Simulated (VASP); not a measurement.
Wanted: the native input for a VASP 6.6.1 run.

```
Task                               : single point
Functional                         : HSE06
Potentials or basis                : VASP PAW PBE potentials, release 64 (As)
Cutoff                             : 400 eV
k mesh                             : 4 × 6 × 1
Occupations                        : gaussian, width 0.01 eV
Spin                               : no spin polarisation
Dipole correction                  : yes
Grid for exact exchange (PRECFOCK) : Normal
Further INCAR settings             : ALGO = Normal; EDIFF = 1e-06; NBANDS = 18
Share of exact exchange            : 0.25
Screening parameter                : 0.2079 1/Å
```

The system is As, a slab with vacuum.

```
CELL_PARAMETERS angstrom
4.80734 0.00000 0.00000
0.00000 3.77926 0.00000
0.00000 0.00000 28.27037
ATOMIC_POSITIONS crystal
As 0.07821 0.00000 0.37753
As 0.42179 0.50000 0.37753
As 0.57821 0.50000 0.29455
As 0.92179 0.00000 0.29455
```

This cell differs from its parent crystal: uniaxial y strain +4.0%.

These files were run (other wordings do the same):

POSCAR

```
As
1.0
    4.8073445447      0.0000000000      0.0000000000
    0.0000000000      3.7792551810      0.0000000000
    0.0000000000      0.0000000000     28.2703730404
As
4
Direct
    0.0782060476      0.0000000000      0.3775280746
    0.4217939524      0.5000000000      0.3775280746
    0.5782060476      0.5000000000      0.2945536122
    0.9217939524      0.0000000000      0.2945536122
```

INCAR.step1

```
PREC = Accurate
ENCUT = 400
EDIFF = 1E-5
ISMEAR = 0
SIGMA = 0.01
LREAL = False
LASPH = True
NELM = 120
ALGO = Normal
ISIF = 2
LWAVE = True
LCHARG = False
LDIPOL = True
IDIPOL = 3
DIPOL = 0.5 0.5 0.336
GGA = PE
NBANDS = 18
GGA_COMPAT = False
NELMDL = -8
```

INCAR.step2

```
PREC = Accurate
ENCUT = 400
EDIFF = 1E-6
ISMEAR = 0
SIGMA = 0.01
LREAL = False
LASPH = True
NELM = 120
ALGO = Normal
ISIF = 2
LWAVE = False
LCHARG = False
LDIPOL = True
IDIPOL = 3
DIPOL = 0.5 0.5 0.336
GGA = PE
LHFCALC = True
HFSCREEN = 0.2079
PRECFOCK = Normal
ISTART = 1
NBANDS = 18
GGA_COMPAT = False
```

KPOINTS

```
Automatic mesh
0
Gamma
  4 6 1
```

Potentials or basis: VASP PAW PBE potentials, release 64 (As).

Run with:

```console
$ cat potpaw_PBE.64/As/POTCAR > POTCAR
$ cp INCAR.step1 INCAR
$ mpirun -np 1 vasp_std > vasp.out
$ cp INCAR.step2 INCAR
$ mpirun -np 1 vasp_std > vasp.out
```

It gave:

| Property | Result |
| --- | --- |
| Largest force | 0.073 eV/Å |
| Band gap on the k mesh | 1.79 eV |

Caveat: the cell differs from its parent crystal (uniaxial y strain +4.0%); the PAW data sets were made with another functional, which shifts forces and pressure a little.

Wall time 69 min on 1 thread of Intel Xeon 8259CL, on a shared host, peak memory 0.6 GiB.
